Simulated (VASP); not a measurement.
# Ta2F (P4_2/mnm) in VASP: single point with PBE

Aim: the single point of Ta2F with PBE.

Everything below comes from runs of VASP 6.6.1. Logs are shortened: lines on timing, memory, paths and dates and some standing lists are left out, and cuts for length are marked.

## 1. The cell of the first run

Symmetry: P4_2/mnm, No. 136, tetragonal system. The conventional cell has a = 5.100 Å, b = 5.100 Å, c = 3.590 Å, α = 90.00°, β = 90.00°, γ = 90.00°. Within 2.8 Å of Ta (site symmetry m2m) lie 3 F at 2.13 to 2.32 Å. F (site symmetry mmm) has 6 Ta at 2.13 to 2.32 Å within 2.8 Å.

The cell was generated, and may not be a known phase.

## 2. Single point, PBE

File INCAR:

```
  ALGO = Normal
  EDIFF = 1E-7
  ENCUT = 520
  GGA = PE
  ISIF = 2
  ISMEAR = 0
  LASPH = T
  LCHARG = F
  LREAL = F
  LWAVE = F
  NBANDS = 38
  NELM = 80
  PREC = Accurate
  SIGMA = 0.1
```

File KPOINTS:

```
k-points
0
Gamma
  8 8 10
```

File POSCAR:

```
Ta2F
1.0
    5.0999955699      0.0000000000      0.0000000000
    0.0000000000      5.0999955699      0.0000000000
    0.0000000000      0.0000000000      3.5895012031
Ta F
4 2
Direct
    0.2955186007      0.2955186007      0.0000000000
    0.2044813993      0.7955186007      0.5000000000
    0.7044813993      0.7044813993      0.0000000000
    0.7955186007      0.2044813993      0.5000000000
    0.0000000000      0.0000000000      0.0000000000
    0.5000000000      0.5000000000      0.5000000000
```

Potentials or basis: VASP PAW PBE potentials, release 64 (Ta_pv, F).

The run is started by

```bash
cat potpaw_PBE.64/Ta_pv/POTCAR potpaw_PBE.64/F/POTCAR > POTCAR
mpirun -np 1 vasp_std > vasp.out
```

OUTCAR:

```text
EDIFF = 1E-7
   ENCUT = 520
   GGA = PE
   ISIF = 2
   ISMEAR = 0
   LASPH = T
   LREAL = F
   NELM = 80
   PREC = Accurate

 ion  position               nearest neighbor table
   1  0.296  0.296  0.000-   5 2.13   6 2.32   6 2.32   3 2.95   4 3.15   2 3.15   4 3.15   2 3.15
                             2 3.15   2 3.15   4 3.15   4 3.15
   2  0.204  0.796  0.500-   6 2.13   5 2.32   5 2.32   4 2.95   1 3.15   1 3.15   3 3.15   3 3.15
                             1 3.15   1 3.15   3 3.15   3 3.15
   3  0.704  0.704  0.000-   5 2.13   6 2.32   6 2.32   1 2.95   4 3.15   2 3.15   4 3.15   2 3.15
                             4 3.15   4 3.15   2 3.15   2 3.15
   4  0.796  0.204  0.500-   6 2.13   5 2.32   5 2.32   2 2.95   3 3.15   1 3.15   3 3.15   1 3.15
                             3 3.15   3 3.15   1 3.15   1 3.15
   5  0.000  0.000  0.000-   1 2.13   3 2.13   2 2.32   4 2.32   2 2.32   4 2.32
   6  0.500  0.500  0.500-   2 2.13   4 2.13   3 2.32   1 2.32   1 2.32   3 2.32

  LATTYP: Found a simple tetragonal cell.
 ALAT       =     5.0999955699
 C/A-ratio  =     0.7038243767

  Lattice vectors:

 A1 = (   5.0999955699,   0.0000000000,   0.0000000000)
 A2 = (   0.0000000000,   5.0999955699,   0.0000000000)
 A3 = (   0.0000000000,   0.0000000000,   3.5895012031)

Analysis of symmetry for initial positions (statically):
=====================================================================
 Subroutine PRICEL returns:
 Original cell was already a primitive cell.

 Routine SETGRP: Setting up the symmetry group for a
 simple tetragonal supercell.

 Subroutine GETGRP returns: Found 16 space group operations
 (whereof  8 operations were pure point group operations)
 out of a pool of 16 trial point group operations.

The static configuration has the point symmetry D_2h.
 The point group associated with its full space group is D_4h.

Analysis of symmetry for dynamics (positions and initial velocities):
=====================================================================
 Subroutine PRICEL returns:
 Original cell was already a primitive cell.

 Routine SETGRP: Setting up the symmetry group for a
 simple tetragonal supercell.

 Subroutine GETGRP returns: Found 16 space group operations
 (whereof  8 operations were pure point group operations)
 out of a pool of 16 trial point group operations.

The dynamic configuration has the point symmetry D_2h.
 The point group associated with its full space group is D_4h.

 Subroutine INISYM returns: Found 16 space group operations
 (whereof  8 operations are pure point group operations),
 and found     1 'primitive' translations

----------------------------------------------------------------------------------------

                                     Primitive cell

  volume of cell :      93.3628

  direct lattice vectors                    reciprocal lattice vectors
     5.099995570  0.000000000  0.000000000     0.196078602  0.000000000  0.000000000
     0.000000000  5.099995570  0.000000000     0.000000000  0.196078602  0.000000000
     0.000000000  0.000000000  3.589501203     0.000000000  0.000000000  0.278590240

  length of vectors
     5.099995570  5.099995570  3.589501203     0.196078602  0.196078602  0.278590240

  position of ions in fractional coordinates (direct lattice)
     0.295518601  0.295518601  0.000000000
     0.204481399  0.795518601  0.500000000
     0.704481399  0.704481399  0.000000000
     0.795518601  0.204481399  0.500000000
     0.000000000  0.000000000  0.000000000
     0.500000000  0.500000000  0.500000000

  ion indices of the primitive-cell ions
   primitive index   ion index
                 1           1
                 2           2
                 3           3
                 4           4
                 5           5
                 6           6

----------------------------------------------------------------------------------------

 KPOINTS: k-points

Automatic generation of k-mesh.
 Grid dimensions read from file:
 generate k-points for:    8    8   10

 Generating k-lattice:

  Cartesian coordinates                     Fractional coordinates (reciprocal lattice)
     0.024509825  0.000000000  0.000000000     0.125000000  0.000000000  0.000000000
     0.000000000  0.024509825  0.000000000     0.000000000  0.125000000  0.000000000
     0.000000000  0.000000000  0.027859024     0.000000000  0.000000000  0.100000000

  Length of vectors
     0.024509825  0.024509825  0.027859024

  Shift w.r.t. Gamma in fractional coordinates (k-lattice)
     0.000000000  0.000000000  0.000000000

 Subroutine IBZKPT returns following result:
 ===========================================

 Found     90 irreducible k-points:

 Following reciprocal coordinates:
            Coordinates               Weight
  0.000000  0.000000  0.000000      1.000000
  0.125000  0.000000  0.000000      4.000000
  0.250000  0.000000  0.000000      4.000000
  0.375000  0.000000  0.000000      4.000000
  0.500000  0.000000  0.000000      2.000000
  0.125000  0.125000  0.000000      4.000000
[... 16 lines left out ...]
  0.375000  0.125000  0.100000     16.000000
  0.500000  0.125000  0.100000      8.000000
 [... further k-points ...]
   k-points           NKPTS =     90   k-points in BZ     NKDIM =     90   number of bands    NBANDS=     38
   number of dos      NEDOS =    301   number of ions     NIONS =      6
   total plane-waves  NPLWV =  44800
   dimension x,y,z NGX =    40 NGY =   40 NGZ =   28
   dimension x,y,z NGXF=    80 NGYF=   80 NGZF=   56
   ions per type =               4   2
   NGX,Y,Z   is equivalent  to a cutoff of  13.04, 13.04, 12.97 a.u.
   NGXF,Y,Z  is equivalent  to a cutoff of  26.08, 26.08, 25.94 a.u.
 SYSTEM =  unknown system
   PREC   = accura    normal or accurate (medium, high low for compatibility)
   ISTART =      0    job   : 0-new  1-cont  2-samecut
   ICHARG =      2    charge: 1-file 2-atom 10-const
   ISPIN  =      1    spin polarized calculation?
   LNONCOLLINEAR =      F non collinear calculations
   LSORBIT =      F    spin-orbit coupling
   LASPH  =      T    aspherical Exc in radial PAW
   ENCUT  =  520.0 eV  38.22 Ry    6.18 a.u.   9.48  9.48  6.67*2*pi/ulx,y,z
   NELM   =     80;   NELMIN=  2; NELMDL= -5     # of ELM steps
   EDIFF  = 0.1E-06   stopping-criterion for ELM
   LREAL  =      F    real-space projection
   EDIFFG = 0.1E-05   stopping-criterion for IOM
   NSW    =      0    number of steps for IOM
   IBRION =     -1    ionic relax: 0-MD 1-quasi-New 2-CG
   NFREE  =      0    steps in history (QN), initial steepest desc. (CG)
   ISIF   =      2    stress and relaxation
   ISYM   =      2    0-nonsym 1-usesym 2-fastsym
   POTIM  = 0.5000    time-step for ionic-motion
   TEBEG  =    0.0;   TEEND  =   0.0 temperature during run
   PSTRESS=    0.0 pullay stress
   NELECT =      58.0000    total number of electrons
   NUPDOWN=      -1.0000    fix difference up-down
   EMIN   =  10.00;   EMAX   =-10.00  energy-range for DOS
   EFERMI =   0.00;   METHOD = LEGACY
   ISMEAR =     0;   SIGMA  =   0.10  broadening in eV -4-tet -1-fermi 0-gaus
   EFERMI_NEDOS =   21; number of points for ismear=-14 and -15
   IALGO  =     38    algorithm
   IMIX   =      4    mixing-type and parameters
     AMIX     =   0.40;   BMIX     =  1.00
     AMIX_MAG =   1.60;   BMIX_MAG =  1.00
  volume/ion in A,a.u.               =      15.56       105.01
  Fermi-wavevector in a.u.,A,eV,Ry     =   1.396882  2.639723 26.548752  1.951278
  Thomas-Fermi vector in A             =   2.520192
   LORBIT       =      0    0 simple, 1 ext, 2 COOP (PROOUT), +10 PAW based schemes
   GGA     = PE    functional components
   LHFCALC =     F    Hartree Fock is set to
   AEXX    =    0.0000 exact exchange contribution
   IVDW    =     0    specifies the selected vdW correction
   LEPSILON=     F    determine dielectric tensor
   LRPA    =     F    only Hartree local field effects (RPA)
 non-spin polarized calculation
 Gauss-broadening in eV      SIGMA  =   0.10
  energy-cutoff  :      520.00
  volume of cell :       93.36
 maximum number of plane-waves:      2539
 NGX is ok and might be reduce to    40

 number of electron      58.0000029 magnetization

 Free energy of the ion-electron system (eV)
  ---------------------------------------------------
  ext. energy  EPLUGINS =         0.00000000
  ---------------------------------------------------
  free energy    TOTEN  =       -50.01578394 eV

  energy without entropy =      -50.00040445  energy(sigma->0) =      -50.00809420

 E-fermi :   6.3476     XC(G=0): -12.0921

 val. band max:        6.3461355113   @ k =   0.0000   0.0000   0.3000
 cond. band min:       6.3531471719   @ k =   0.5000   0.3750   0.1000
 fundamental gap:      0.0070116606
 Fermi energy:         6.3476458143

 k-point     1 :       0.0000    0.0000    0.0000
  band No.  band energies     occupation
      1     -29.9642      2.00000
      2     -29.2901      2.00000
      3     -29.2479      2.00000
      4     -29.2479      2.00000
      5     -29.2279      2.00000
      6     -29.0770      2.00000
[... 30 lines left out ...]
     37       9.8107      0.00000
     38       9.8119      0.00000

 k-point     2 :       0.1250    0.0000    0.0000
  band No.  band energies     occupation
      1     -29.9405      2.00000
      2     -29.3081      2.00000
      3     -29.2825      2.00000
      4     -29.2427      2.00000
      5     -29.1910      2.00000
      6     -29.0859      2.00000
[... 30 lines left out ...]
     37       9.7459      0.00000
     38       9.7810      0.00000

 k-point     3 :       0.2500    0.0000    0.0000
  band No.  band energies     occupation
      1     -29.8723      2.00000
      2     -29.4013      2.00000
      3     -29.2606      2.00000
      4     -29.2270      2.00000
      5     -29.1670      2.00000
      6     -29.1107      2.00000
[... 30 lines left out ...]
     37       8.9793      0.00000
[... 781 lines left out ...]
 k-point    23 :       0.3750    0.1250    0.1000
  band No.  band energies     occupation
      1     -29.7482      2.00000
      2     -29.5215      2.00000
      3     -29.2652      2.00000
      4     -29.2170      2.00000
      5     -29.1665      2.00000
      6     -29.1153      2.00000
[... 30 lines left out ...]
     37       8.4050      0.00000
     38       8.7724      0.00000

 k-point    24 :       0.5000    0.1250    0.1000
  band No.  band energies     occupation
      1     -29.6359      2.00000
      2     -29.6359      2.00000
      3     -29.2440      2.00000
      4     -29.2440      2.00000
      5     -29.1358      2.00000
      6     -29.1358      2.00000
[... 30 lines left out ...]
     37       8.2734      0.00000
     38       8.2734      0.00000

 [... further k-points ...]

------------------------ aborting loop because EDIFF is reached ----------------------------------------

  FORCE on cell =-STRESS in cart. coord.  units (eV):
  Direction    XX          YY          ZZ          XY          YZ          ZX
  --------------------------------------------------------------------------------------
  -------------------------------------------------------------------------------------
  Total        0.0683436      0.0683436      0.0919788      0.0000000      0.0000000      0.0000000
  in kB        1.1728291      1.1728291      1.5784266      0.0000000      0.0000000      0.0000000
  external PRESSURE =       1.3080283 kB  Pullay stress =       0.0000000 kB

 VOLUME and BASIS-vectors are now :
 -----------------------------------------------------------------------------
  energy-cutoff  :      520.00
  volume of cell :       93.36
      direct lattice vectors                 reciprocal lattice vectors
     5.099995570  0.000000000  0.000000000     0.196078602  0.000000000  0.000000000
     0.000000000  5.099995570  0.000000000     0.000000000  0.196078602  0.000000000
     0.000000000  0.000000000  3.589501203     0.000000000  0.000000000  0.278590240

 POSITION                                       TOTAL-FORCE (eV/Angst)
 -----------------------------------------------------------------------------------
      1.50714      1.50714      0.00000         0.012890      0.012890     -0.000000
      1.04285      4.05714      1.79475        -0.012890      0.012890      0.000000
      3.59285      3.59285      0.00000        -0.012890     -0.012890      0.000000
      4.05714      1.04285      1.79475         0.012890     -0.012890      0.000000
      0.00000      0.00000      0.00000        -0.000000      0.000000      0.000000
      2.55000      2.55000      1.79475        -0.000000      0.000000      0.000000
 -----------------------------------------------------------------------------------
    total drift:                                0.000000      0.000000     -0.000000

  FREE ENERGIE OF THE ION-ELECTRON SYSTEM (eV)
  ---------------------------------------------------
  free  energy   TOTEN  =       -50.0157839413 eV

  energy  without entropy=      -50.0004044498  energy(sigma->0) =      -50.00809420
```

Run time: 4.9 min. Hardware: 1 thread of Intel Xeon Platinum 8259CL at 2.50GHz (Skylake/Cascade Lake), shared host; peak memory 0.37 GiB.

What came out:

```yaml
Free_energy: -50.0158 eV
Pressure: 0.1 GPa
Largest_force: 0.018 eV/Å
Band_gap_on_the_k_mesh: zero (bands 29 and 30 overlap by 1.44 eV)
```

Forces on the atoms (eV/Å):
```
Ta   0.013  0.013  0.000
Ta  -0.013  0.013  0.000
Ta  -0.013 -0.013  0.000
Ta   0.013 -0.013  0.000
F    0.000  0.000  0.000
F    0.000  0.000  0.000
```

Caveat: spin-orbit coupling is left out, which moves the levels of the heavy elements.
